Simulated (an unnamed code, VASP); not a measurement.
**One calculation of PtSe2, two programs**

POSCAR

```
PtSe2
1.0
    3.7286503679      0.0000000000      0.0000000000
   -1.8643251839      3.2291059405      0.0000000000
    0.0000000000      0.0000000000      5.2771565786
Pt Se
1 2
Direct
    0.0000000000      0.0000000000      0.0000000000
    0.3333333333      0.6666666667      0.2462188989
    0.6666666667      0.3333333333      0.7537811011
```

INCAR.step1

```
SYSTEM = PtSe2
ALGO = Normal ; EDIFF = 1E-5
ENCUT = 520 ; GGA = PE
ISIF = 2 ; ISMEAR = -1
KPAR = 4 ; LASPH = .TRUE.
LCHARG = .FALSE. ; LREAL = .FALSE.
LWAVE = .TRUE. ; NBANDS = 18
NELM = 100 ; PREC = Accurate
SIGMA = 0.02
```

INCAR.step2

```
SYSTEM = PtSe2
ALGO = Normal ; EDIFF = 1E-6
ENCUT = 520 ; GGA = PE
HFSCREEN = 0.2079 ; ISIF = 2
ISMEAR = -1 ; ISTART = 1
KPAR = 4 ; LASPH = .TRUE.
LCHARG = .FALSE. ; LHFCALC = .TRUE.
LREAL = .FALSE. ; LWAVE = .FALSE.
NBANDS = 18 ; NELM = 100
PREC = Accurate ; PRECFOCK = Normal
SIGMA = 0.02
```

File KPOINTS:

```
k-points
0
G
  6 6 4
  0 0 0
```

Input for the unnamed code:

```yaml
crystal:
  lattice:
    - [3.7286503679, 0.0, 0.0]
    - [-1.8643251839, 3.2291059405, 0.0]
    - [0.0, 0.0, 5.2771565786]
  atoms:
    - { symbol: Pt, position: [0.0, 0.0, 0.0] }
    - { symbol: Se, position: [0.3333333333, 0.6666666667, 0.2462188989] }
    - { symbol: Se, position: [0.6666666667, 0.3333333333, 0.7537811011] }
kpoints:
  mp_grid: { grid: [6, 6, 4] }
  band_path:
    path:
      - [0.0, 0.0, 0.0]
      - [0.5, 0.0, 0.0]
      - [0.3333333333, 0.3333333333, 0.0]
      - [0.0, 0.0, 0.5]
      - [0.5, 0.0, 0.5]
      - [0.3333333333, 0.3333333333, 0.5]
      - [0.3, 0.3, 0.0]
      - [0.0, 0.25, 0.3333333333]
    npoints: 1
hamiltonian:
  xc: hse06
scf:
  occupations: { method: fermi_dirac, width: 0.02 }
  n_extra_bands: 4
output:
  forces: true
  stress: true
  eigenvalues: true
  write_density: true
  write_potential: true
  elf: true
  volumetric_format: npy
```

Alike in both runs: task single point; functional HSE06; k mesh 6 × 6 × 4; occupations fermi-dirac, width 0.02 eV; no spin polarisation.

|  | VASP | unnamed code |
| --- | --- | --- |
| version | VASP 6.6.1 | unnamed code |
| potentials or method | VASP PAW PBE potentials, release 64 (Pt, Se) | plane waves, PAW |
| plane-wave cutoff (eV) | 520 | 420 |
| valence electrons in the cell | 22 | 50 |

```csv
,VASP,unnamed code,unnamed code less VASP
pressure (GPa),-0.8,-0.6,+0.20
"traceless stress, the component that is largest in VASP (GPa)",0.47,0.40,-0.072
rms of the force components (eV/Å),0.154,0.149,-0.0047
```

Atom by atom the forces differ by 0.005 eV/Å (rms over components). VASP's potentials hold 22 valence electrons a cell and the unnamed code's 50, so a difference there can come from the potentials and not from the codes. The unnamed code's warnings: stress exchange threshold loose, stress scf threshold loose.

Neither program's run includes spin-orbit coupling.

Run times:

|  | unnamed code | VASP |
| --- | --- | --- |
| wall time | 136 s | not given |
| run on | 2 threads | 4 cores (one MPI rank each) |
| processor | Arm Neoverse V1 | virtual AMD Turin |
| launch command | `dft run input.yaml --threads 2 --pin off --max-ram 2211MiB --backend cpu --events-out ev --progress --plain --runs-dir out` | `mpirun -np 4 vasp_std > vasp.out` |

Each run was timed once on a host shared with other jobs, which can slow it. A time includes anything else that the run computed. The unnamed code was a development build.
